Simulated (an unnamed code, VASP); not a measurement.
# Two plane-wave programs on SiP5

Contents of INCAR:

```
PREC = Accurate ; ENCUT = 520
EDIFF = 1E-6 ; ISMEAR = 0
SIGMA = 0.2 ; LREAL = False
LASPH = True ; NELM = 80
ALGO = Normal ; ISIF = 2
LWAVE = False ; LCHARG = False
GGA = PE ; NBANDS = 41
```

KPOINTS

```
regular mesh
0
Gamma
  4 4 4
```

File POSCAR:

```
SiP5
1.0
   -5.9748973621      0.0000000000     -0.0182004549
   -2.9874486810      5.1963389312     -0.0091002274
   -1.9685340279      0.0000000000     -6.4003340708
Si P
2 10
Direct
    0.4913215216      1.0000000000      0.5208038584
    0.9913215216      1.0000000000      0.0208038584
    0.3359885124      0.3336853445      0.9940646077
    0.8359885124      0.3336853445      0.4940646077
    0.3921720971      0.6746547529      0.8228136009
    0.8921720971      0.6746547529      0.3228136009
    0.6696738570      0.6663146555      0.9940646077
    0.1696738570      0.6663146555      0.4940646077
    0.0668268500      0.3253452471      0.8228136009
    0.5668268500      0.3253452471      0.3228136009
    0.7190171618      1.0000000000      0.8204397245
    0.2190171618      1.0000000000      0.3204397245
```

Input for the unnamed code:

```yaml
crystal:
  lattice:
    - [-5.9748973621, 0.0, -0.0182004549]
    - [-2.987448681, 5.1963389312, -0.0091002274]
    - [-1.9685340279, 0.0, -6.4003340708]
  atoms:
    - { symbol: Si, position: [0.4913215216, 1.0, 0.5208038584] }
    - { symbol: Si, position: [0.9913215216, 1.0, 0.0208038584] }
    - { symbol: P, position: [0.3359885124, 0.3336853445, 0.9940646077] }
    - { symbol: P, position: [0.8359885124, 0.3336853445, 0.4940646077] }
    - { symbol: P, position: [0.3921720971, 0.6746547529, 0.8228136009] }
    - { symbol: P, position: [0.8921720971, 0.6746547529, 0.3228136009] }
    - { symbol: P, position: [0.669673857, 0.6663146555, 0.9940646077] }
    - { symbol: P, position: [0.169673857, 0.6663146555, 0.4940646077] }
    - { symbol: P, position: [0.06682685, 0.3253452471, 0.8228136009] }
    - { symbol: P, position: [0.56682685, 0.3253452471, 0.3228136009] }
    - { symbol: P, position: [0.7190171618, 1.0, 0.8204397245] }
    - { symbol: P, position: [0.2190171618, 1.0, 0.3204397245] }
basis:
  ecutwfc: 420
kpoints:
  mp_grid: { grid: [4, 4, 4] }
hamiltonian:
  xc: pbe
scf:
  occupations: { method: gaussian, width: 0.2 }
  lower_state_search: "off"
output:
  forces: true
  stress: true
  eigenvalues: true
```

Alike in both runs: task single point; functional PBE; k mesh 4 × 4 × 4; occupations gaussian, width 0.2 eV; no spin polarisation.

|  | VASP | unnamed code |
| --- | --- | --- |
| version | VASP 6.6.1 | unnamed code |
| potentials or method | VASP PAW PBE potentials, release 64 (Si, P) | scalar-relativistic, plane waves, PAW |
| plane-wave cutoff (eV) | 520 | 420 |
| valence electrons in the cell | 58 | 58 |

|  | VASP | unnamed code | unnamed code less VASP |
| --- | --- | --- | --- |
| gap on the k mesh at the Fermi level (eV) | none | none | - |
| pressure (GPa) | -0.2 | 0.0 | +0.24 |
| traceless stress, the component that is largest in VASP (GPa) | 0.62 | 0.51 | -0.116 |
| rms of the force components (eV/Å) | 0.032 | 0.010 | -0.0225 |

Atom by atom the forces differ by 0.028 eV/Å (rms over components). A gap of «none» marks a metal or a gap that the smearing closes.

Time and hardware:

- unnamed code: 26 s of wall time on 1 thread of an Intel Xeon at 2.5 GHz (Skylake/Cascade Lake), started by `dft run input.yaml --threads 1 --pin off --max-ram 2560MiB --backend cpu --events-out ev --progress --plain --runs-dir out`.

Each time is that of a single run on a shared host, so it is rough. A run may also have computed things that aren't shown. The unnamed code was a development build. These times show the scale of the cost.
